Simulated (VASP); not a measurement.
# Sn (Fd-3m) in VASP: notebook, part 2 of 2

VASP 6.6.1.

## 5. Relaxation of cell and atoms, PBE

This run uses another cell than the first one, of 36.84 Å³/atom, 1.090 times its volume.

Contents of INCAR:

```
SYSTEM = Sn
PREC = Accurate ; ENCUT = 600
EDIFF = 1E-7 ; ISMEAR = 0
SIGMA = 0.1 ; LREAL = .FALSE.
LASPH = .TRUE. ; NELM = 100
ALGO = Fast ; ISIF = 3
LWAVE = .FALSE. ; LCHARG = .FALSE.
GGA = PE ; IBRION = 2
NSW = 100 ; EDIFFG = -0.005
```

Contents of KPOINTS:

```
Automatic mesh
0
G
  12 12 12
  0 0 0
```

Contents of POSCAR:

```
Sn
1.0
    0.0000000000      3.3273247537      3.3273247537
    3.3273247537      0.0000000000      3.3273247537
    3.3273247537      3.3273247537      0.0000000000
Sn
2
Direct
    0.0000000000      0.0000000000      0.0000000000
    0.2500000000      0.2500000000      0.2500000000
```

Potentials or basis: VASP PAW PBE potentials, release 64 (Sn_d).

The run is started by

```
$ cat potpaw_PBE.64/Sn_d/POTCAR > POTCAR
$ mpirun -np 1 vasp_std > vasp.out
```

OUTCAR:

```text
SYSTEM = Sn
   PREC = Accurate
   ENCUT = 600
   EDIFF = 1E-7
   ISMEAR = 0
   LREAL = .FALSE.
   LASPH = .TRUE.
   NELM = 100
   ISIF = 3
   GGA = PE
   IBRION = 2
   NSW = 100
   EDIFFG = -0.005

 ion  position               nearest neighbor table
   1  0.000  0.000  0.000-   2 2.88   2 2.88   2 2.88   2 2.88
   2  0.250  0.250  0.250-   1 2.88   1 2.88   1 2.88   1 2.88

  LATTYP: Found a face centered cubic cell.
 ALAT       =     6.6546495074

  Lattice vectors:

 A1 = (   0.0000000000,   3.3273247537,   3.3273247537)
 A2 = (   3.3273247537,   0.0000000000,   3.3273247537)
 A3 = (   3.3273247537,   3.3273247537,   0.0000000000)

Analysis of symmetry for initial positions (statically):
=====================================================================
 Subroutine PRICEL returns:
 Original cell was already a primitive cell.

 Routine SETGRP: Setting up the symmetry group for a
 face centered cubic supercell.

 Subroutine GETGRP returns: Found 48 space group operations
 (whereof 24 operations were pure point group operations)
 out of a pool of 48 trial point group operations.

The static configuration has the point symmetry T_d .
 The point group associated with its full space group is O_h .

Analysis of symmetry for dynamics (positions and initial velocities):
=====================================================================
 Subroutine PRICEL returns:
 Original cell was already a primitive cell.

 Routine SETGRP: Setting up the symmetry group for a
 face centered cubic supercell.

 Subroutine GETGRP returns: Found 48 space group operations
 (whereof 24 operations were pure point group operations)
 out of a pool of 48 trial point group operations.

The dynamic configuration has the point symmetry T_d .
 The point group associated with its full space group is O_h .

 Subroutine INISYM returns: Found 48 space group operations
 (whereof 24 operations are pure point group operations),
 and found     1 'primitive' translations

----------------------------------------------------------------------------------------

                                     Primitive cell

  volume of cell :      73.6742

  direct lattice vectors                    reciprocal lattice vectors
     0.000000000  3.327324754  3.327324754    -0.150270874  0.150270874  0.150270874
     3.327324754  0.000000000  3.327324754     0.150270874 -0.150270874  0.150270874
     3.327324754  3.327324754  0.000000000     0.150270874  0.150270874 -0.150270874

  length of vectors
     4.705547793  4.705547793  4.705547793     0.260276789  0.260276789  0.260276789

  position of ions in fractional coordinates (direct lattice)
     0.000000000  0.000000000  0.000000000
     0.250000000  0.250000000  0.250000000

  ion indices of the primitive-cell ions
   primitive index   ion index
                 1           1
                 2           2

----------------------------------------------------------------------------------------

 KPOINTS: Automatic mesh

Automatic generation of k-mesh.
 Grid dimensions read from file:
 generate k-points for:   12   12   12

 Generating k-lattice:

  Cartesian coordinates                     Fractional coordinates (reciprocal lattice)
    -0.012522573  0.012522573  0.012522573     0.083333333  0.000000000  0.000000000
     0.012522573 -0.012522573  0.012522573     0.000000000  0.083333333  0.000000000
     0.012522573  0.012522573 -0.012522573     0.000000000  0.000000000  0.083333333

  Length of vectors
     0.021689732  0.021689732  0.021689732

  Shift w.r.t. Gamma in fractional coordinates (k-lattice)
     0.000000000  0.000000000  0.000000000

 Subroutine IBZKPT returns following result:
 ===========================================

 Found     72 irreducible k-points:

 Following reciprocal coordinates:
            Coordinates               Weight
  0.000000  0.000000  0.000000      1.000000
  0.083333  0.000000  0.000000      8.000000
  0.166667  0.000000  0.000000      8.000000
  0.250000  0.000000  0.000000      8.000000
  0.333333  0.000000  0.000000      8.000000
  0.416667  0.000000  0.000000      8.000000
[... 16 lines left out ...]
  0.500000  0.166667  0.000000     24.000000
 -0.416667  0.166667  0.000000     24.000000
 [... further k-points ...]
   k-points           NKPTS =     72   k-points in BZ     NKDIM =     72   number of bands    NBANDS=     18
   number of dos      NEDOS =    301   number of ions     NIONS =      2
   total plane-waves  NPLWV =  64000
   dimension x,y,z NGX =    40 NGY =   40 NGZ =   40
   dimension x,y,z NGXF=    80 NGYF=   80 NGZF=   80
   ions per type =               2
   NGX,Y,Z   is equivalent  to a cutoff of  14.13, 14.13, 14.13 a.u.
   NGXF,Y,Z  is equivalent  to a cutoff of  28.26, 28.26, 28.26 a.u.
 SYSTEM =  Sn
   PREC   = accura    normal or accurate (medium, high low for compatibility)
   ISTART =      0    job   : 0-new  1-cont  2-samecut
   ICHARG =      2    charge: 1-file 2-atom 10-const
   ISPIN  =      1    spin polarized calculation?
   LNONCOLLINEAR =      F non collinear calculations
   LSORBIT =      F    spin-orbit coupling
   LASPH  =      T    aspherical Exc in radial PAW
   ENCUT  =  600.0 eV  44.10 Ry    6.64 a.u.   9.40  9.40  9.40*2*pi/ulx,y,z
   NELM   =    100;   NELMIN=  2; NELMDL= -5     # of ELM steps
   EDIFF  = 0.1E-06   stopping-criterion for ELM
   LREAL  =      F    real-space projection
   EDIFFG = -.5E-02   stopping-criterion for IOM
   NSW    =    100    number of steps for IOM
   IBRION =      2    ionic relax: 0-MD 1-quasi-New 2-CG
   NFREE  =      1    steps in history (QN), initial steepest desc. (CG)
   ISIF   =      3    stress and relaxation
   ISYM   =      2    0-nonsym 1-usesym 2-fastsym
   POTIM  = 0.5000    time-step for ionic-motion
   TEBEG  =    0.0;   TEEND  =   0.0 temperature during run
   PSTRESS=    0.0 pullay stress
   NELECT =      28.0000    total number of electrons
   NUPDOWN=      -1.0000    fix difference up-down
   EMIN   =  10.00;   EMAX   =-10.00  energy-range for DOS
   EFERMI =   0.00;   METHOD = LEGACY
   ISMEAR =     0;   SIGMA  =   0.10  broadening in eV -4-tet -1-fermi 0-gaus
   EFERMI_NEDOS =   21; number of points for ismear=-14 and -15
   IALGO  =     68    algorithm
   IMIX   =      4    mixing-type and parameters
     AMIX     =   0.40;   BMIX     =  1.00
     AMIX_MAG =   1.60;   BMIX_MAG =  1.00
  volume/ion in A,a.u.               =      36.84       248.59
  Fermi-wavevector in a.u.,A,eV,Ry     =   1.185830  2.240893 19.132404  1.406192
  Thomas-Fermi vector in A             =   2.322015
   LORBIT       =      0    0 simple, 1 ext, 2 COOP (PROOUT), +10 PAW based schemes
   GGA     = PE    functional components
   LHFCALC =     F    Hartree Fock is set to
   AEXX    =    0.0000 exact exchange contribution
   IVDW    =     0    specifies the selected vdW correction
   LEPSILON=     F    determine dielectric tensor
   LRPA    =     F    only Hartree local field effects (RPA)
 conjugate gradient relaxation of ions
 non-spin polarized calculation
 RMM-DIIS sequential band-by-band and
 Gauss-broadening in eV      SIGMA  =   0.10
  energy-cutoff  :      600.00
  volume of cell :       73.67
 maximum number of plane-waves:      2485
 NGX is ok and might be reduce to    40
   NGX = 19   NGY = 19   NGZ = 19

 number of electron      27.9999997 magnetization

 Free energy of the ion-electron system (eV)
  ---------------------------------------------------
  ext. energy  EPLUGINS =         0.00000000
  ---------------------------------------------------
  free energy    TOTEN  =        -7.69327918 eV

  energy without entropy =       -7.69198100  energy(sigma->0) =       -7.69263009

 E-fermi :   4.8507     XC(G=0):  -8.5508

 val. band max:        4.8360734457   @ k =   0.0833   0.0000   0.0000
 cond. band min:       4.8961484096   @ k =   0.3333   0.0000   0.0000
 fundamental gap:      0.0600749638
 Fermi energy:         4.8507201139

 k-point     1 :       0.0000    0.0000    0.0000
  band No.  band energies     occupation
      1     -16.6781      2.00000
      2     -16.6781      2.00000
      3     -16.6781      2.00000
      4     -16.6282      2.00000
      5     -16.6282      2.00000
      6     -16.3758      2.00000
[... 10 lines left out ...]
     17       7.0219      0.00000
     18       7.0219      0.00000
[... 466 lines left out ...]
      2     -16.7143      2.00000
      3     -16.6279      2.00000
      4     -16.5655      2.00000
      5     -16.5579      2.00000
      6     -16.4514      2.00000
[... 10 lines left out ...]
     17       8.7474      0.00000
     18      10.6875      0.00000

 [... further k-points ...]

------------------------ aborting loop because EDIFF is reached ----------------------------------------

  FORCE on cell =-STRESS in cart. coord.  units (eV):
  Direction    XX          YY          ZZ          XY          YZ          ZX
  --------------------------------------------------------------------------------------
  -------------------------------------------------------------------------------------
  Total       -0.0040994     -0.0040994     -0.0040994      0.0000000      0.0000000     -0.0000000
  in kB       -0.0891496     -0.0891496     -0.0891496      0.0000000      0.0000000     -0.0000000
  external PRESSURE =      -0.0891496 kB  Pullay stress =       0.0000000 kB

 VOLUME and BASIS-vectors are now :
 -----------------------------------------------------------------------------
  energy-cutoff  :      600.00
  volume of cell :       73.67
      direct lattice vectors                 reciprocal lattice vectors
     0.000000000  3.327324754  3.327324754    -0.150270874  0.150270874  0.150270874
     3.327324754  0.000000000  3.327324754     0.150270874 -0.150270874  0.150270874
     3.327324754  3.327324754  0.000000000     0.150270874  0.150270874 -0.150270874

 POSITION                                       TOTAL-FORCE (eV/Angst)
 -----------------------------------------------------------------------------------
      0.00000      0.00000      0.00000         0.000000      0.000000      0.000000
      1.66366      1.66366      1.66366        -0.000000     -0.000000     -0.000000
 -----------------------------------------------------------------------------------
    total drift:                               -0.000000     -0.000000      0.000000

  FREE ENERGIE OF THE ION-ELECTRON SYSTEM (eV)
  ---------------------------------------------------
  free  energy   TOTEN  =        -7.6932791765 eV

  energy  without entropy=       -7.6919809986  energy(sigma->0) =       -7.69263009

 reached required accuracy - stopping structural energy minimisation
```

Run time: 2 min. Hardware: 1 thread of Intel Xeon Platinum 8375C at 2.90GHz (Ice Lake), shared host; peak memory 0.29 GiB.

Results:

| Quantity | Value |
| --- | --- |
| Free energy | -7.6933 eV |
| Pressure after relaxing | 0.0 GPa |
| Band gap on the k mesh | zero (band 14 reaches 4.96 eV, above the bottom of band 15 at 4.73 eV) |

Final structure:
```
CELL_PARAMETERS angstrom
0.00000 3.32732 3.32732
3.32732 0.00000 3.32732
3.32732 3.32732 0.00000
ATOMIC_POSITIONS crystal
Sn 0.00000 0.00000 0.00000
Sn 0.25000 0.25000 0.25000
```

Levels at points of the mesh, in eV from the Fermi level:
| k point | band 10 | band 11 | band 12 | band 13 | band 14 | band 15 | band 16 | band 17 | band 18 |
| --- | --- | --- | --- | --- | --- | --- | --- | --- | --- |
| (0.00, 0.00, 0.00) | -21.22 | -10.10 | -1.13 | 0.11 | 0.11 | 0.11 | 2.17 | 2.17 | 2.17 |
| (0.50, 0.00, 0.00) | -21.18 | -8.62 | -6.01 | -0.98 | -0.98 | -0.12 | 3.22 | 3.22 | 5.71 |
| (0.50, 0.50, 0.00) | -21.17 | -7.25 | -7.25 | -2.20 | -2.20 | 0.92 | 0.92 | 7.28 | 7.28 |

Caveat: the relaxation stopped at its first step, so nothing moved; spin-orbit coupling is left out, which moves the levels of the heavy elements.

## 6. The runs side by side

```csv
task,cell,cutoff (eV),gap on the mesh (eV),pressure (GPa)
single point,"a = 4.573 Å, angles 60.0°, 2 atoms",520,none,3.7
single point,"a = 4.609 Å, angles 60.0°, 2 atoms",520,none,2.5
single point,"a = 4.706 Å, angles 60.0°, 2 atoms",520,none,0.0
relaxation of cell and atoms,"relaxed from a = 4.706 Å, angles 60.0°, 2 atoms",600,none,0.0
```

Alike in all rows: level PBE; potentials or basis VASP PAW PBE potentials, release 64 (Sn_d); no spin polarisation; k mesh 12 × 12 × 12; smearing gaussian 0.1 eV.

Caveats: spin-orbit coupling is left out, which moves the levels of the heavy elements; the relaxation stopped at its first step, so nothing moved (some runs).

Total energies depend on the potentials used, so only differences within one code and one set of settings carry meaning.
